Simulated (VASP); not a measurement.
Crystal: InGa3P4.

```
CELL_PARAMETERS angstrom
3.84904 0.00000 0.00000
0.00000 3.84904 0.00000
0.00000 0.00000 10.88674
ATOMIC_POSITIONS crystal
In 0.50000 0.50000 0.50000
Ga 0.00000 0.00000 0.75000
Ga 0.00000 0.00000 0.25000
Ga 0.50000 0.50000 0.00000
P 0.00000 0.00000 0.50000
P 0.50000 0.50000 0.25000
P 0.00000 0.00000 0.00000
P 0.50000 0.50000 0.75000
```

```yaml
Program: VASP 6.6.1
Task: relaxation of cell and atoms
Functional: PBE
Potentials_or_basis: VASP PAW PBE potentials, release 64 (In_d, Ga_d, P)
Cutoff: 600 eV
k_mesh: 4 × 4 × 2
Occupations: gaussian, width 0.1 eV
Spin: no spin polarisation
```

At the start: pressure -5.6 GPa; volume 20.16 Å³/atom.

Problem. Where does the relaxation end?

Solution. Over 14 steps the energy falls by 75.1 meV/atom and the volume is 18.48 Å³/atom (-8.3 %); space group P4/mmm (No. 123, to 0.1 Å) before and after.

Step by step:
| step | energy change (eV) | largest force (eV/Å) | pressure (GPa) | volume (Å³) |
| --- | --- | --- | --- | --- |
| 1 | 0.0000 | 0.3102 | -5.61 | 161.29 |
| 2 | -0.3390 | 0.7252 | 1.10 | 145.35 |
| 3 | -0.3392 | 0.7143 | 0.94 | 145.69 |
| 4 | -0.4777 | 0.7551 | 1.85 | 144.08 |
| 5 | -0.5135 | 0.6168 | 2.65 | 143.09 |
| 6 | -0.5794 | 0.1380 | -1.08 | 149.31 |
| 7 | -0.5814 | 0.2212 | -0.13 | 148.16 |
| 8 | -0.5815 | 0.2080 | -0.28 | 148.34 |
| 9 | -0.5909 | 0.1084 | -0.16 | 148.01 |
| 10 | -0.5967 | 0.1181 | 0.17 | 147.42 |
| 11 | -0.5969 | 0.1268 | 0.24 | 147.31 |
| 12 | -0.6001 | 0.0692 | -0.02 | 148.00 |
| 13 | -0.6002 | 0.0593 | -0.09 | 148.12 |
| 14 | -0.6007 | 0.0281 | 0.08 | 147.83 |

Final structure:
```
In Ga P
1.0
     3.81276    0.00000    0.00000
     0.00000    3.81276    0.00000
     0.00000    0.00000   10.16893
In Ga P
1 3 4
Direct
  0.50000 0.50000 0.50000
  0.00000 0.00000 0.75709
  0.00000 0.00000 0.24291
  0.50000 0.50000 0.00000
  0.00000 0.00000 0.50000
  0.50000 0.50000 0.23289
  0.00000 0.00000 0.00000
  0.50000 0.50000 0.76712
```

Caveat: the k points lie up to 0.41 Å⁻¹ apart in the final cell, too coarse for converged energies and pressures of a metal.

Time and hardware: the PBE cell relaxation behind this (8 atoms in its input) took 28 min (wall time) on one MPI rank of virtual AMD Turin. Command: `mpirun -np 1 vasp_std > vasp.out`. The host was shared with other jobs, which can slow a run.
